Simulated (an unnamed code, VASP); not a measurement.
# Rh in VASP and in the unnamed code

INCAR

```
ALGO     = Fast           # electronic algorithm
EDIFF    = 1E-6           # SCF threshold, eV
ENCUT    = 520            # plane-wave cutoff, eV
GGA      = CA             # functional
ISIF     = 2              # what is computed and relaxed
ISMEAR   = 0              # smearing method
LASPH    = True           # aspherical terms in the spheres
LCHARG   = False          # write CHGCAR
LREAL    = False          # projectors in reciprocal space
LWAVE    = False          # write WAVECAR
NBANDS   = 38             # bands
NELM     = 80             # most SCF steps
PREC     = Accurate       # precision mode
SIGMA    = 0.15           # smearing width, eV
```

File KPOINTS:

```
k-points
0
Gamma
  18 18 6
```

POSCAR

```
Rh
1.0
    2.7058856532      0.0000000000      0.0000000000
   -1.3529428266      2.5122776702      0.0000000000
    0.0000000000      0.0000000000      7.7135244811
Rh
4
Direct
    0.0000000000      0.0000000000      0.0000000000
    0.3333333333      0.6666666667      0.2500000000
    0.0000000000      0.0000000000      0.5000000000
    0.6666666667      0.3333333333      0.7500000000
```

Input for the unnamed code:

```yaml
crystal:
  lattice:
    - [2.7058856532, 0.0, 0.0]
    - [-1.3529428266, 2.5122776702, 0.0]
    - [0.0, 0.0, 7.7135244811]
  atoms:
    - { symbol: Rh, position: [0.0, 0.0, 0.0] }
    - { symbol: Rh, position: [0.3333333333, 0.6666666667, 0.25] }
    - { symbol: Rh, position: [0.0, 0.0, 0.5] }
    - { symbol: Rh, position: [0.6666666667, 0.3333333333, 0.75] }
basis:
  ecutwfc: 420
kpoints:
  mp_grid: { grid: [18, 18, 6] }
hamiltonian:
  xc: lda
  pseudopotentials: { kind: paw, paw: { folder: soft_1 } }
scf:
  occupations: { method: gaussian, width: 0.15 }
output:
  forces: true
  stress: true
  eigenvalues: true
```

Change from the starting cell: strain +e along x and -e along y -0.0367, strain +e along z and -e/2 along x and y -0.1100.

Alike in both runs: task single point; functional LDA; k mesh 18 × 18 × 6; occupations gaussian, width 0.15 eV; no spin polarisation.

|  | VASP | unnamed code |
| --- | --- | --- |
| version | VASP 6.6.1 | unnamed code |
| potentials or method | VASP PAW LDA potentials, release 64 (Rh_pv), cutoff 520 eV | scalar-relativistic, plane waves, PAW |
| valence electrons in the cell | 60 | 68 |

The unnamed code gave:

| Quantity | Value |
| --- | --- |
| gap on the k mesh at the Fermi level (eV) | none |
| pressure (GPa) | 14.6 |
| traceless stress, the component that is largest in VASP (GPa) | 33.54 |
| rms of the force components (eV/Å) | 0.159 |

Question: What did VASP give for the same quantities?

Answer: gap on the k mesh at the Fermi level (eV): none; pressure (GPa): 15.6; traceless stress, the component that is largest in VASP (GPa): 33.69; rms of the force components (eV/Å): 0.162.

LDA's correlation is that of Perdew and Zunger in VASP and of Perdew and Wang (1992) in the unnamed code. Atom by atom the forces differ by 0.003 eV/Å (rms over components). A gap of «none» marks a metal or a gap that the smearing closes. VASP's potentials hold 60 valence electrons a cell and the unnamed code's 68, so a difference there can come from the potentials and not from the codes.

How long it took:

- unnamed code: 31 s of wall time on 2 threads of an Arm Neoverse N1, started by `dft run input.yaml --threads 2 --pin off --max-ram 4096MiB --backend cpu --events-out ev --progress --plain --runs-dir out`.

Each run was timed once on a shared host, so it is rough. A time includes anything else that the run computed. The unnamed code was a development build.
